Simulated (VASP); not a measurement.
# CoSi2 (Fm-3m) in VASP: single point with PBE

Aim: the single point of CoSi2 with PBE.

Everything below comes from runs of VASP 6.6.1. Logs are shortened: lines on timing, memory, paths and dates and some standing lists are left out, and cuts for length are marked.

**1. The cell of the first run**

Symmetry: Fm-3m, No. 225, cubic system. The conventional cell has a = 5.356 Å, b = 5.356 Å, c = 5.356 Å, α = 90.00°, β = 90.00°, γ = 90.00°. Co (site symmetry m-3m) has 8 Si at 2.32 Å within 3.1 Å. Si (site symmetry -43m) has 4 Co at 2.32 Å and 6 Si at 2.68 Å within 3.1 Å.

**2. Single point, PBE**

File INCAR:

```
SYSTEM = CoSi2
PREC = Accurate ; ENCUT = 600
EDIFF = 1E-6 ; ISMEAR = -1
SIGMA = 0.1 ; LREAL = .FALSE.
LASPH = .TRUE. ; NELM = 120
ALGO = Normal ; ISIF = 2
LWAVE = .FALSE. ; LCHARG = .FALSE.
GGA = PE ; NBANDS = 26
GGA_COMPAT = .FALSE.
```

File KPOINTS:

```
regular mesh
0
G
  10 10 10
  0 0 0
```

File POSCAR:

```
CoSi2
1.0
    0.0000000000      2.6780000000      2.6780000000
    5.3560000000      0.0000000000      5.3560000000
    2.6780000000      2.6780000000      0.0000000000
Co Si
2 4
Direct
    0.0000000000      0.0000000000      0.0000000000
    0.0000000000      0.5000000000      0.0000000000
    0.2500000000      0.1250000000      0.2500000000
    0.7500000000      0.3750000000      0.7500000000
    0.2500000000      0.6250000000      0.2500000000
    0.7500000000      0.8750000000      0.7500000000
```

Potentials or basis: VASP PAW PBE potentials, release 64 (Co, Si).

Run with:

```console
$ cat potpaw_PBE.64/Co/POTCAR potpaw_PBE.64/Si/POTCAR > POTCAR
$ mpirun -np 1 vasp_std > vasp.out
```

OUTCAR:

```text
SYSTEM = CoSi2
   PREC = Accurate
   ENCUT = 600
   EDIFF = 1E-6
   ISMEAR = -1
   LREAL = .FALSE.
   LASPH = .TRUE.
   NELM = 120
   ISIF = 2
   GGA = PE

 ion  position               nearest neighbor table
   1  0.000  0.000  0.000-   6 2.32   3 2.32   3 2.32   4 2.32   5 2.32   6 2.32   6 2.32   3 2.32

   2  0.000  0.500  0.000-   4 2.32   5 2.32   3 2.32   4 2.32   5 2.32   6 2.32   4 2.32   5 2.32

   3  0.250  0.125  0.250-   1 2.32   1 2.32   1 2.32   2 2.32   6 2.68   4 2.68   6 2.68   4 2.68
                             6 2.68   4 2.68
   4  0.750  0.375  0.750-   2 2.32   2 2.32   1 2.32   2 2.32   3 2.68   5 2.68   3 2.68   3 2.68
                             5 2.68   5 2.68
   5  0.250  0.625  0.250-   2 2.32   2 2.32   1 2.32   2 2.32   4 2.68   4 2.68   6 2.68   4 2.68
                             6 2.68   6 2.68
   6  0.750  0.875  0.750-   1 2.32   2 2.32   1 2.32   1 2.32   3 2.68   5 2.68   5 2.68   3 2.68
                             5 2.68   3 2.68

  LATTYP: Found a trigonal (rhomboedric) cell.
 ALAT       =     6.5597335312
 COS(alpha) =     0.8333333333

  Lattice vectors:

 A1 = (   2.6780000000,  -5.3560000000,   2.6780000000)
 A2 = (   5.3560000000,  -2.6780000000,   2.6780000000)
 A3 = (   2.6780000000,  -2.6780000000,   5.3560000000)

Analysis of symmetry for initial positions (statically):
=====================================================================
 Subroutine PRICEL returns following result:

  LATTYP: Found a face centered cubic cell.
 ALAT       =     5.3560000000

  Lattice vectors:

 A1 = (   0.0000000000,   2.6780000000,   2.6780000000)
 A2 = (   2.6780000000,   0.0000000000,   2.6780000000)
 A3 = (   2.6780000000,   2.6780000000,   0.0000000000)

   2 primitive cells build up your supercell.

 Routine SETGRP: Setting up the symmetry group for a
 trigonal (rhombohedral) supercell.

 Subroutine GETGRP returns: Found 12 space group operations
 (whereof 12 operations were pure point group operations)
 out of a pool of 12 trial point group operations.

The static configuration has the point symmetry D_3d.

Analysis of symmetry for dynamics (positions and initial velocities):
=====================================================================
 Subroutine PRICEL returns following result:

  LATTYP: Found a face centered cubic cell.
 ALAT       =     5.3560000000

  Lattice vectors:

 A1 = (   0.0000000000,   2.6780000000,   2.6780000000)
 A2 = (   2.6780000000,   0.0000000000,   2.6780000000)
 A3 = (   2.6780000000,   2.6780000000,   0.0000000000)

   2 primitive cells build up your supercell.

 Routine SETGRP: Setting up the symmetry group for a
 trigonal (rhombohedral) supercell.

 Subroutine GETGRP returns: Found 12 space group operations
 (whereof 12 operations were pure point group operations)
 out of a pool of 12 trial point group operations.

The dynamic configuration has the point symmetry D_3d.

 Subroutine INISYM returns: Found 12 space group operations
 (whereof 12 operations are pure point group operations),
 and found     2 'primitive' translations

----------------------------------------------------------------------------------------

                                     Primitive cell

  volume of cell :      38.4115

  direct lattice vectors                    reciprocal lattice vectors
     0.000000000  2.678000000  2.678000000    -0.186706497  0.186706497  0.186706497
     2.678000000  0.000000000  2.678000000     0.186706497 -0.186706497  0.186706497
     2.678000000  2.678000000  0.000000000     0.186706497  0.186706497 -0.186706497

  length of vectors
     3.787263920  3.787263920  3.787263920     0.323385140  0.323385140  0.323385140

  position of ions in fractional coordinates (direct lattice)
     0.000000000  0.000000000  0.000000000
     0.250000000  0.250000000  0.250000000
     0.750000000  0.750000000  0.750000000

  ion indices of the primitive-cell ions
   primitive index   ion index
                 1           1
                 2           3
                 3           6

----------------------------------------------------------------------------------------

 KPOINTS: regular mesh

Automatic generation of k-mesh.
 Grid dimensions read from file:
 generate k-points for:   10   10   10

 Generating k-lattice:

  Cartesian coordinates                     Fractional coordinates (reciprocal lattice)
    -0.018670650  0.018670650  0.018670650     0.100000000  0.000000000  0.000000000
     0.009335325 -0.009335325  0.009335325     0.000000000  0.100000000  0.000000000
     0.018670650  0.018670650 -0.018670650     0.000000000  0.000000000  0.100000000

  Length of vectors
     0.032338514  0.016169257  0.032338514

  Shift w.r.t. Gamma in fractional coordinates (k-lattice)
     0.000000000  0.000000000  0.000000000

 Subroutine IBZKPT returns following result:
 ===========================================

 Found    116 irreducible k-points:

 Following reciprocal coordinates:
            Coordinates               Weight
  0.000000  0.000000  0.000000      1.000000
  0.100000  0.000000  0.000000      6.000000
  0.200000  0.000000  0.000000      6.000000
  0.300000  0.000000  0.000000      6.000000
  0.400000  0.000000  0.000000      6.000000
  0.500000  0.000000  0.000000      3.000000
[... 16 lines left out ...]
 -0.400000  0.200000  0.000000      6.000000
 -0.300000  0.200000  0.000000      6.000000
 [... further k-points ...]
   k-points           NKPTS =    116   k-points in BZ     NKDIM =    116   number of bands    NBANDS=     26
   number of dos      NEDOS =    301   number of ions     NIONS =      6
   total plane-waves  NPLWV =  57600
   dimension x,y,z NGX =    30 NGY =   64 NGZ =   30
   dimension x,y,z NGXF=    60 NGYF=  128 NGZF=   60
   ions per type =               2   4
   NGX,Y,Z   is equivalent  to a cutoff of  13.17, 14.05, 13.17 a.u.
   NGXF,Y,Z  is equivalent  to a cutoff of  26.34, 28.09, 26.34 a.u.
 SYSTEM =  CoSi2
   PREC   = accura    normal or accurate (medium, high low for compatibility)
   ISTART =      0    job   : 0-new  1-cont  2-samecut
   ICHARG =      2    charge: 1-file 2-atom 10-const
   ISPIN  =      1    spin polarized calculation?
   LNONCOLLINEAR =      F non collinear calculations
   LSORBIT =      F    spin-orbit coupling
   LASPH  =      T    aspherical Exc in radial PAW
   ENCUT  =  600.0 eV  44.10 Ry    6.64 a.u.   7.56 15.13  7.56*2*pi/ulx,y,z
   NELM   =    120;   NELMIN=  2; NELMDL= -5     # of ELM steps
   EDIFF  = 0.1E-05   stopping-criterion for ELM
   LREAL  =      F    real-space projection
   EDIFFG = 0.1E-04   stopping-criterion for IOM
   NSW    =      0    number of steps for IOM
   IBRION =     -1    ionic relax: 0-MD 1-quasi-New 2-CG
   NFREE  =      0    steps in history (QN), initial steepest desc. (CG)
   ISIF   =      2    stress and relaxation
   ISYM   =      2    0-nonsym 1-usesym 2-fastsym
   POTIM  = 0.5000    time-step for ionic-motion
   TEBEG  =    0.0;   TEEND  =   0.0 temperature during run
   PSTRESS=    0.0 pullay stress
   NELECT =      34.0000    total number of electrons
   NUPDOWN=      -1.0000    fix difference up-down
   EMIN   =  10.00;   EMAX   =-10.00  energy-range for DOS
   EFERMI =   0.00;   METHOD = LEGACY
   ISMEAR =    -1;   SIGMA  =   0.10  broadening in eV -4-tet -1-fermi 0-gaus
   EFERMI_NEDOS =   21; number of points for ismear=-14 and -15
   IALGO  =     38    algorithm
   IMIX   =      4    mixing-type and parameters
     AMIX     =   0.40;   BMIX     =  1.00
     AMIX_MAG =   1.60;   BMIX_MAG =  1.00
  volume/ion in A,a.u.               =      12.80        86.40
  Fermi-wavevector in a.u.,A,eV,Ry     =   1.247586  2.357596 21.177078  1.556471
  Thomas-Fermi vector in A             =   2.381712
   LORBIT       =      0    0 simple, 1 ext, 2 COOP (PROOUT), +10 PAW based schemes
   GGA     = PE    functional components
   LHFCALC =     F    Hartree Fock is set to
   AEXX    =    0.0000 exact exchange contribution
   IVDW    =     0    specifies the selected vdW correction
   LEPSILON=     F    determine dielectric tensor
   LRPA    =     F    only Hartree local field effects (RPA)
 non-spin polarized calculation
  energy-cutoff  :      600.00
  volume of cell :       76.82
 maximum number of plane-waves:      2590
   NGX = 15   NGY = 31   NGZ = 15

 number of electron      34.0000005 magnetization

 Free energy of the ion-electron system (eV)
  ---------------------------------------------------
  ext. energy  EPLUGINS =         0.00000000
  ---------------------------------------------------
  free energy    TOTEN  =       -38.62315600 eV

  energy without entropy =      -38.55194296  energy(sigma->0) =      -38.58754948

 E-fermi :  10.0948     XC(G=0): -11.7463

 val. band max:       10.0720985724   @ k =   0.3000   0.3000   0.0000
 cond. band min:      10.1062165989   @ k =   0.3000  -0.4000   0.1000
 fundamental gap:      0.0341180265
 Fermi energy:        10.0947773615

 k-point     1 :       0.0000    0.0000    0.0000
  band No.  band energies     occupation
      1      -3.0315      2.00000
      2       0.2849      2.00000
      3       0.8401      2.00000
      4       6.0139      2.00000
      5       6.0139      2.00000
      6       6.0139      2.00000
[... 18 lines left out ...]
     25      13.5425      0.00000
     26      14.4391      0.00000

 k-point     2 :       0.1000    0.0000    0.0000
  band No.  band energies     occupation
      1      -2.8797      2.00000
      2       0.1756      2.00000
      3       1.1930      2.00000
      4       5.6415      2.00000
      5       6.0676      2.00000
      6       6.0677      2.00000
[... 18 lines left out ...]
     25      15.0823      0.00000
     26      15.3612      0.00000

 k-point     3 :       0.2000    0.0000    0.0000
  band No.  band energies     occupation
      1      -2.4285      2.00000
      2       0.1666      2.00000
      3       1.9027      2.00000
      4       4.6869      2.00000
      5       5.5753      2.00000
      6       6.2090      2.00000
[... 18 lines left out ...]
     25      15.6519      0.00000
     26      16.0595      0.00000

 k-point     4 :       0.3000    0.0000    0.0000
  band No.  band energies     occupation
      1      -1.6915      2.00000
      2       0.3818      2.00000
      3       2.7260      2.00000
      4       3.3957      2.00000
      5       4.4635      2.00000
      6       6.2610      2.00000
[... 18 lines left out ...]
     25      16.0772      0.00000
     26      17.5278      0.00000

 k-point     5 :       0.4000    0.0000    0.0000
  band No.  band energies     occupation
      1      -0.6987      2.00000
      2       0.7711      2.00000
      3       1.9805      2.00000
      4       3.3795      2.00000
      5       3.4352      2.00000
      6       6.2448      2.00000
[... 18 lines left out ...]
     25      17.5255      0.00000
     26      18.9737      0.00000

 k-point     6 :       0.5000    0.0000    0.0000
  band No.  band energies     occupation
      1       0.2850      2.00000
      2       0.8400      2.00000
      3       1.0394      2.00000
      4       2.9027      2.00000
      5       3.6591      2.00000
      6       6.4344      2.00000
[... 427 lines left out ...]
 k-point    21 :       0.4000    0.2000    0.0000
  band No.  band energies     occupation
      1      -0.9267      2.00000
      2       1.3509      2.00000
      3       2.5343      2.00000
      4       2.5461      2.00000
      5       3.3043      2.00000
      6       6.1593      2.00000
[... 18 lines left out ...]
     25      16.4326      0.00000
     26      16.9454      0.00000

 k-point    22 :       0.5000    0.2000    0.0000
  band No.  band energies     occupation
      1       0.1757      2.00000
      2       0.7711      2.00000
      3       1.1929      2.00000
      4       3.3795      2.00000
      5       3.4353      2.00000
      6       6.2448      2.00000
[... 18 lines left out ...]
     25      17.5255      0.00000
     26      18.6895      0.00000

 k-point    23 :      -0.4000    0.2000    0.0000
  band No.  band energies     occupation
      1      -0.1986      2.00000
      2       0.0322      2.00000
      3       1.6144      2.00000
      4       3.8163      2.00000
      5       4.1491      2.00000
      6       6.1369      2.00000
[... 18 lines left out ...]
     25      18.5999      0.00000
     26      18.8606      0.00000

 k-point    24 :      -0.3000    0.2000    0.0000
  band No.  band energies     occupation
      1      -1.2575      2.00000
      2      -0.5455      2.00000
      3       2.9843      2.00000
      4       3.7123      2.00000
      5       5.1438      2.00000
      6       6.0240      2.00000
[... 18 lines left out ...]
     25      16.9423      0.00000
     26      17.2521      0.00000

 [... further k-points ...]
[... 5 lines left out ...]
  --------------------------------------------------------------------------------------
  -------------------------------------------------------------------------------------
  Total        0.1711449      0.1711449      0.1711449     -0.0030820     -0.0030820      0.0030820
  in kB        3.5692986      3.5692986      3.5692986     -0.0642771     -0.0642771      0.0642771
  external PRESSURE =       3.5692986 kB  Pullay stress =       0.0000000 kB

 VOLUME and BASIS-vectors are now :
 -----------------------------------------------------------------------------
  energy-cutoff  :      600.00
  volume of cell :       76.82
      direct lattice vectors                 reciprocal lattice vectors
     0.000000000  2.678000000  2.678000000    -0.186706497  0.186706497  0.186706497
     5.356000000  0.000000000  5.356000000     0.093353249 -0.093353249  0.093353249
     2.678000000  2.678000000  0.000000000     0.186706497  0.186706497 -0.186706497

 POSITION                                       TOTAL-FORCE (eV/Angst)
 -----------------------------------------------------------------------------------
      0.00000      0.00000      0.00000         0.000000      0.000000     -0.000000
      2.67800      0.00000      2.67800         0.000000      0.000000     -0.000000
      1.33900      1.33900      1.33900        -0.000054      0.000054     -0.000054
      4.01700      4.01700      4.01700         0.000054     -0.000054      0.000054
      4.01700      1.33900      4.01700        -0.000054      0.000054     -0.000054
      6.69500      4.01700      6.69500         0.000054     -0.000054      0.000054
 -----------------------------------------------------------------------------------
    total drift:                                0.000000     -0.000000     -0.000000

  FREE ENERGIE OF THE ION-ELECTRON SYSTEM (eV)
  ---------------------------------------------------
  free  energy   TOTEN  =       -38.6231560032 eV

  energy  without entropy=      -38.5519429648  energy(sigma->0) =      -38.58754948
```

Run time: 6.2 min. Hardware: 1 thread of Oxide Virtual Turin-like, shared host; peak memory 0.35 GiB.

Results:

| Property | Result |
| --- | --- |
| Free energy | -38.6232 eV |
| Pressure | 0.4 GPa |
| Band gap on the k mesh | zero (bands 17 and 18 overlap by 3.50 eV) |

Spin polarisation is off, so any magnetic state and its effect on volume and gap are missing.

The gap in the log of VASP goes by the Fermi energy; the results here count the filled bands.